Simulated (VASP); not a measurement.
# Al16Ru15 (a cell with a defect) in VASP: settings compared, part 2 of 3

VASP 6.6.1. The steps go on from the part before.

## (3) Relaxation of the atoms, PBE

INCAR

```
SYSTEM = Al16Ru15
PREC     = Accurate       ! precision mode
ENCUT    = 520            ! plane-wave cutoff, eV
EDIFF    = 1E-6           ! SCF threshold, eV
ISMEAR   = 1              ! smearing method
SIGMA    = 0.1            ! smearing width, eV
LREAL    = Auto         
LASPH    = .TRUE.         ! aspherical terms in the spheres
NELM     = 80             ! most SCF steps
ALGO     = Normal         ! electronic algorithm
ISIF     = 2              ! what is computed and relaxed
LWAVE    = .FALSE.        ! write WAVECAR
LCHARG   = .FALSE.        ! write CHGCAR
GGA      = PE             ! functional
IBRION   = 2              ! ionic algorithm
NSW      = 90             ! ionic steps
EDIFFG   = -0.02          ! ionic threshold
LUSENCCL = .FALSE.
```

KPOINTS

```
Automatic mesh
0
G
  2 2 2
  0 0 0
```

POSCAR

```
Al16Ru15
1.0
    0.0000000000      6.0068828200      6.0068828200
    6.0068828200      0.0000000000      6.0068828200
    6.0068828200      6.0068828200      0.0000000000
Al Ru
16 15
Direct
    0.0000000000      0.0000000000      0.0000000000
    0.2500000000      0.2500000000      0.2500000000
    0.0000000000      0.0000000000      0.5000000000
    0.2500000000      0.2500000000      0.7500000000
    0.0000000000      0.5000000000      0.0000000000
    0.2500000000      0.7500000000      0.2500000000
    0.0000000000      0.5000000000      0.5000000000
    0.2500000000      0.7500000000      0.7500000000
    0.5000000000      0.0000000000      0.0000000000
    0.7500000000      0.2500000000      0.2500000000
    0.5000000000      0.0000000000      0.5000000000
    0.7500000000      0.2500000000      0.7500000000
    0.5000000000      0.5000000000      0.0000000000
    0.7500000000      0.7500000000      0.2500000000
    0.5000000000      0.5000000000      0.5000000000
    0.7500000000      0.7500000000      0.7500000000
    0.1250000000      0.1250000000      0.1250000000
    0.1250000000      0.1250000000      0.6250000000
    0.3750000000      0.3750000000      0.8750000000
    0.1250000000      0.6250000000      0.1250000000
    0.3750000000      0.8750000000      0.3750000000
    0.1250000000      0.6250000000      0.6250000000
    0.3750000000      0.8750000000      0.8750000000
    0.6250000000      0.1250000000      0.1250000000
    0.8750000000      0.3750000000      0.3750000000
    0.6250000000      0.1250000000      0.6250000000
    0.8750000000      0.3750000000      0.8750000000
    0.6250000000      0.6250000000      0.1250000000
    0.8750000000      0.8750000000      0.3750000000
    0.6250000000      0.6250000000      0.6250000000
    0.8750000000      0.8750000000      0.8750000000
```

Potentials or basis: VASP PAW PBE potentials, release 64 (Al, Ru_pv).

Run with:

```
> cat potpaw_PBE.64/Al/POTCAR potpaw_PBE.64/Ru_pv/POTCAR > POTCAR
> mpirun -np 1 vasp_std > vasp.out
```

Run time: 7.4 min. Hardware: 1 × NVIDIA H100 80GB with 1 thread of AMD EPYC 7R13 (Zen 3), shared host; peak memory 1.6 GiB.

The run converged. Its results:

```
Free energy                  : -217.8256 eV
Energy gained by relaxing    : 1.2 meV/atom
Ionic steps                  : 6
Pressure after relaxing      : -1.0 GPa
Largest force after relaxing : 0.004 eV/Å
Band gap on the k mesh       : zero (bands 129 and 130 overlap by 0.52 eV)
```

Forces on the atoms (eV/Å):
```
Al   0.002  0.002  0.002
Al   0.001  0.001  0.001
Al  -0.002 -0.002  0.002
Al  -0.001 -0.001  0.001
Al  -0.002  0.002 -0.002
Al  -0.001  0.001 -0.001
Al  -0.001  0.001  0.001
Al  -0.002  0.002  0.002
Al   0.002 -0.002 -0.002
Al   0.001 -0.001 -0.001
Al   0.001 -0.001  0.001
Al   0.002 -0.002  0.002
Al   0.001  0.001 -0.001
Al   0.002  0.002 -0.002
Al  -0.001 -0.001 -0.001
Al  -0.002 -0.002 -0.002
Ru   0.000  0.000  0.000
Ru   0.000  0.000  0.002
Ru   0.000  0.000  0.000
Ru   0.000  0.002  0.000
Ru   0.000  0.000  0.000
Ru  -0.002  0.000  0.000
Ru   0.000  0.000  0.000
Ru   0.002  0.000  0.000
Ru   0.000  0.000  0.000
Ru   0.000 -0.002  0.000
Ru   0.000  0.000  0.000
Ru   0.000  0.000 -0.002
Ru   0.000  0.000  0.000
Ru   0.000  0.000  0.000
Ru   0.000  0.000  0.000
```

The path:
| step | energy change (eV) | largest force (eV/Å) | pressure (GPa) |
| --- | --- | --- | --- |
| 1 | 0.0000 | 0.2345 | -1.18 |
| 2 | -0.0251 | 0.1092 | -1.12 |
| 3 | -0.0338 | 0.0712 | -1.04 |
| 4 | -0.0341 | 0.0727 | -1.02 |
| 5 | -0.0356 | 0.0259 | -0.99 |
| 6 | -0.0358 | 0.0040 | -0.98 |

Final structure:
```yaml
crystal:
  lattice:
    - [0.00000, 6.00688, 6.00688]
    - [6.00688, 0.00000, 6.00688]
    - [6.00688, 6.00688, 0.00000]
  atoms:
    - { symbol: Al, position: [0.00108, 0.00108, 0.00108] }
    - { symbol: Al, position: [0.24910, 0.24910, 0.24910] }
    - { symbol: Al, position: [0.00108, 0.00108, 0.49675] }
    - { symbol: Al, position: [0.24910, 0.24910, 0.75269] }
    - { symbol: Al, position: [0.00108, 0.49675, 0.00108] }
    - { symbol: Al, position: [0.24910, 0.75269, 0.24910] }
    - { symbol: Al, position: [0.99731, 0.50090, 0.50090] }
    - { symbol: Al, position: [0.25325, 0.74892, 0.74892] }
    - { symbol: Al, position: [0.49675, 0.00108, 0.00108] }
    - { symbol: Al, position: [0.75269, 0.24910, 0.24910] }
    - { symbol: Al, position: [0.50090, 0.99731, 0.50090] }
    - { symbol: Al, position: [0.74892, 0.25325, 0.74892] }
    - { symbol: Al, position: [0.50090, 0.50090, 0.99731] }
    - { symbol: Al, position: [0.74892, 0.74892, 0.25325] }
    - { symbol: Al, position: [0.50090, 0.50090, 0.50090] }
    - { symbol: Al, position: [0.74892, 0.74892, 0.74892] }
    - { symbol: Ru, position: [0.12500, 0.12500, 0.12500] }
    - { symbol: Ru, position: [0.12407, 0.12407, 0.62593] }
    - { symbol: Ru, position: [0.37500, 0.37500, 0.87500] }
    - { symbol: Ru, position: [0.12407, 0.62593, 0.12407] }
    - { symbol: Ru, position: [0.37500, 0.87500, 0.37500] }
    - { symbol: Ru, position: [0.12407, 0.62593, 0.62593] }
    - { symbol: Ru, position: [0.37500, 0.87500, 0.87500] }
    - { symbol: Ru, position: [0.62593, 0.12407, 0.12407] }
    - { symbol: Ru, position: [0.87500, 0.37500, 0.37500] }
    - { symbol: Ru, position: [0.62593, 0.12407, 0.62593] }
    - { symbol: Ru, position: [0.87500, 0.37500, 0.87500] }
    - { symbol: Ru, position: [0.62593, 0.62593, 0.12407] }
    - { symbol: Ru, position: [0.87500, 0.87500, 0.37500] }
    - { symbol: Ru, position: [0.62500, 0.62500, 0.62500] }
    - { symbol: Ru, position: [0.87500, 0.87500, 0.87500] }
```

Levels at points of the mesh, in eV from the Fermi level:
```tsv
k point	band 123	band 124	band 125	band 126	band 127	band 128	band 129	band 130	band 131	band 132
(0.00, 0.00, 0.00)	-1.04	-1.03	-1.03	-1.03	-1.00	0.04	0.04	0.04	0.45	0.45
(0.50, 0.00, 0.00)	-0.30	-0.30	-0.22	-0.18	-0.18	-0.10	-0.10	-0.10	-0.03	-0.03
(0.50, 0.50, 0.00)	-0.37	-0.37	-0.33	-0.33	0.07	0.40	0.42	0.67	0.67	0.78
```

Caveat: the k points lie up to 0.45 Å⁻¹ apart, too coarse for converged energies and pressures of a metal.

## (4) Single point, PBE

INCAR

```
SYSTEM = Al16Ru15
PREC     = Accurate       ! precision mode
ENCUT    = 520            ! plane-wave cutoff, eV
EDIFF    = 1E-7           ! SCF threshold, eV
ISMEAR   = 1              ! smearing method
SIGMA    = 0.1            ! smearing width, eV
LREAL    = Auto         
LASPH    = .True.         ! aspherical terms in the spheres
NELM     = 100            ! most SCF steps
ALGO     = Normal         ! electronic algorithm
ISIF     = 2              ! what is computed and relaxed
LWAVE    = .False.        ! write WAVECAR
LCHARG   = .False.        ! write CHGCAR
GGA      = PE             ! functional
NBANDS   = 150            ! bands
LUSENCCL = .False.
```

KPOINTS

```
regular mesh
0
Gamma
  4 4 4
  0 0 0
```

POSCAR

```
Al16Ru15
1.0
    0.0000000000      6.0068828200      6.0068828200
    6.0068828200      0.0000000000      6.0068828200
    6.0068828200      6.0068828200      0.0000000000
Al Ru
16 15
Direct
    0.0004254200      0.0021252300      0.0006144500
    0.2483739500      0.2500857900      0.2485748400
    0.0004267500      0.0021198100      0.4963727900
    0.2484105600      0.2500957200      0.7524619700
    0.0005006600      0.4977227000      0.0007166100
    0.2484639700      0.7538153800      0.2486647500
   -0.0035178600      0.5019945000      0.5005771200
    0.2525917000      0.7499777000      0.7485244600
    0.4961137400      0.0021490700      0.0006844300
    0.7522400400      0.2501032600      0.2486244600
    0.5004100300     -0.0019719900      0.5005840900
    0.7483344900      0.2541834100      0.7485376800
    0.5003387600      0.5020032800     -0.0032718000
    0.7482789400      0.7499580000      0.2528669200
    0.5003013400      0.5019569500      0.5004846100
    0.7482684500      0.7499446900      0.7484698500
    0.1243751700      0.1259376700      0.1245994500
    0.1235916800      0.1252226600      0.6253665000
    0.3744007600      0.3760626700      0.8745599900
    0.1235269900      0.6268654300      0.1237561900
    0.3743598900      0.8760343800      0.3746065200
    0.1234985900      0.6268855700      0.6254679600
    0.3743738100      0.8760550900      0.8745975900
    0.6251729100      0.1252057900      0.1237960900
    0.8743644800      0.3760490200      0.3746039600
    0.6251996100      0.1251838900      0.6254218200
    0.8743662200      0.3760518300      0.8746124200
    0.6252532600      0.6269025400      0.1237158600
    0.8744114700      0.8760450700      0.3745642400
    0.6243697000      0.6259126500      0.6246124300
    0.8743650100      0.8760126000      0.8745945300
```

Run with:

```
> cat potpaw_PBE.64/Al/POTCAR potpaw_PBE.64/Ru_pv/POTCAR > POTCAR
> mpirun -np 1 vasp_std > vasp.out
```

It took 23 min on 1 × NVIDIA H100 80GB with 1 thread of AMD EPYC 7R13 (Zen 3), shared host; peak memory 2.5 GiB.

The run converged. Its results:

```
Free energy            : -217.2981 eV
Pressure               : -0.7 GPa
Largest force          : 0.278 eV/Å
Band gap on the k mesh : zero (bands 129 and 130 overlap by 0.55 eV)
```

Forces in eV/Å, atoms in the order of the input:
```
Al  -0.113 -0.112 -0.113
Al   0.075  0.076  0.075
Al   0.112  0.114 -0.112
Al  -0.074 -0.074  0.075
Al   0.114 -0.116  0.114
Al  -0.074  0.074 -0.073
Al  -0.075  0.075  0.074
Al   0.113 -0.113 -0.112
Al  -0.115  0.115  0.113
Al   0.076 -0.074 -0.076
Al   0.077 -0.077  0.076
Al  -0.113  0.115 -0.112
Al   0.074  0.074 -0.075
Al  -0.113 -0.113  0.114
Al  -0.072 -0.074 -0.073
Al   0.113  0.113  0.113
Ru   0.003 -0.001  0.002
Ru   0.000  0.001  0.274
Ru  -0.001 -0.001 -0.001
Ru   0.000  0.277  0.000
Ru  -0.001 -0.001 -0.001
Ru  -0.278  0.000  0.000
Ru  -0.001  0.000 -0.002
Ru   0.276  0.000  0.000
Ru  -0.001 -0.001 -0.002
Ru   0.000 -0.276 -0.001
Ru  -0.002 -0.001 -0.001
Ru  -0.001 -0.001 -0.278
Ru  -0.001 -0.001 -0.001
Ru   0.003 -0.001  0.003
Ru   0.001  0.000  0.000
```

Levels at points of the mesh, in eV from the Fermi level:
| k point | band 126 | band 127 | band 128 | band 129 | band 130 | band 131 | band 132 | band 133 |
| --- | --- | --- | --- | --- | --- | --- | --- | --- |
| (0.00, 0.00, 0.00) | -1.16 | -1.12 | -0.08 | -0.08 | -0.08 | 0.27 | 0.27 | 0.27 |
| (0.50, 0.00, 0.00) | -0.37 | -0.37 | -0.24 | -0.23 | -0.23 | -0.19 | -0.19 | 0.15 |
| (0.00, 0.50, 0.00) | -0.37 | -0.37 | -0.24 | -0.23 | -0.23 | -0.19 | -0.19 | 0.15 |
| (0.00, 0.00, 0.50) | -0.37 | -0.37 | -0.24 | -0.23 | -0.23 | -0.19 | -0.19 | 0.15 |
| (0.50, 0.50, 0.50) | -0.37 | -0.37 | -0.24 | -0.23 | -0.23 | -0.19 | -0.19 | 0.15 |
| (0.50, 0.50, 0.00) | -0.49 | -0.04 | 0.23 | 0.31 | 0.52 | 0.52 | 0.59 | 0.70 |
| (0.00, 0.50, 0.50) | -0.49 | -0.04 | 0.23 | 0.31 | 0.52 | 0.52 | 0.59 | 0.70 |
| (0.50, 0.00, 0.50) | -0.49 | -0.04 | 0.23 | 0.31 | 0.52 | 0.52 | 0.59 | 0.70 |

(Continued in part 3 of 3.)
